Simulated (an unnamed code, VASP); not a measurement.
One calculation of Ca2Zr2N, two programs

Contents of INCAR:

```
PREC = Accurate
ENCUT = 600
EDIFF = 1E-7
ISMEAR = 0
SIGMA = 0.1
LREAL = False
LASPH = True
NELM = 60
ALGO = Normal
ISIF = 3
LWAVE = False
LCHARG = False
GGA = PE
IBRION = 2
NSW = 90
EDIFFG = -0.04
```

Contents of KPOINTS:

```
Automatic mesh
0
Gamma
  6 6 4
```

File POSCAR:

```
Ca2Zr2N
1.0
    4.0284186100      0.0000000000      0.0000000000
   -2.0142093000      3.4887128500      0.0000000000
    0.0000000000      0.0000000000      6.7392016900
Ca Zr N
2 2 1
Direct
    0.0000000000      0.0000000000      0.7465140600
    0.0000000000      0.0000000000      0.2534859400
    0.3333333300      0.6666666700      0.5000000000
    0.6666666700      0.3333333300      0.5000000000
    0.0000000000      0.0000000000      0.5000000000
```

Input for the unnamed code:

```yaml
crystal:
  lattice:
    - [4.02841861, 0.0, 0.0]
    - [-2.0142093, 3.48871285, 0.0]
    - [0.0, 0.0, 6.73920169]
  atoms:
    - { symbol: Ca, position: [0.0, 0.0, 0.74651406] }
    - { symbol: Ca, position: [0.0, 0.0, 0.25348594] }
    - { symbol: Zr, position: [0.33333333, 0.66666667, 0.5] }
    - { symbol: Zr, position: [0.66666667, 0.33333333, 0.5] }
    - { symbol: "N", position: [0.0, 0.0, 0.5] }
basis:
  ecutwfc: 420
kpoints:
  mp_grid: { grid: [6, 6, 4] }
hamiltonian:
  xc: pbe
scf:
  occupations: { method: gaussian, width: 0.1 }
  lower_state_search: "off"
output:
  forces: true
  stress: true
  eigenvalues: true
relax:
  adjacent_minimum: "off"
  f_tol: 0.04
  max_steps: 70
  cell: { stress_tol: 0.4 }
```

Alike in both runs: task relaxation of cell and atoms; functional PBE; k mesh 6 × 6 × 4; occupations gaussian, width 0.1 eV; no spin polarisation.

|  | VASP | unnamed code |
| --- | --- | --- |
| version | VASP 6.6.1 | unnamed code |
| potentials or method | VASP PAW PBE potentials, release 64 (Ca_sv, Zr_sv, N), cutoff 600 eV | scalar-relativistic, plane waves, PAW |
| valence electrons in the cell | 49 | 49 |

|  | VASP | unnamed code | unnamed code less VASP |
| --- | --- | --- | --- |
| gap on the k mesh at the Fermi level, each at its own relaxed structure (eV) | none | none | - |
| relaxed volume (Å³/atom) | 29.51 | 30.13 | +0.623 |
| relaxed cell length with the largest relative difference (Å) | 8.735 | 8.902 | +0.1675 |

A gap of «none» marks a metal or a gap that the smearing closes.

Noted on VASP's run: the volume moved by over 15 %.

How long it took:

|  | unnamed code | VASP |
| --- | --- | --- |
| wall time | 66 s | not given |
| run on | 1 thread | 1 core |
| processor | Arm Neoverse V1 | Intel Xeon 6975P-C (Granite Rapids) |
| launch command | `dft run input.yaml --threads 1 --pin off --max-ram 2560MiB --backend cpu --events-out ev --progress --plain --runs-dir out` | `mpirun -np 1 vasp_std > vasp.out` |

Each time is that of a single run on a shared host, so it is rough. The unnamed code's time covers its whole relaxation, of 13 steps. The unnamed code was a development build.
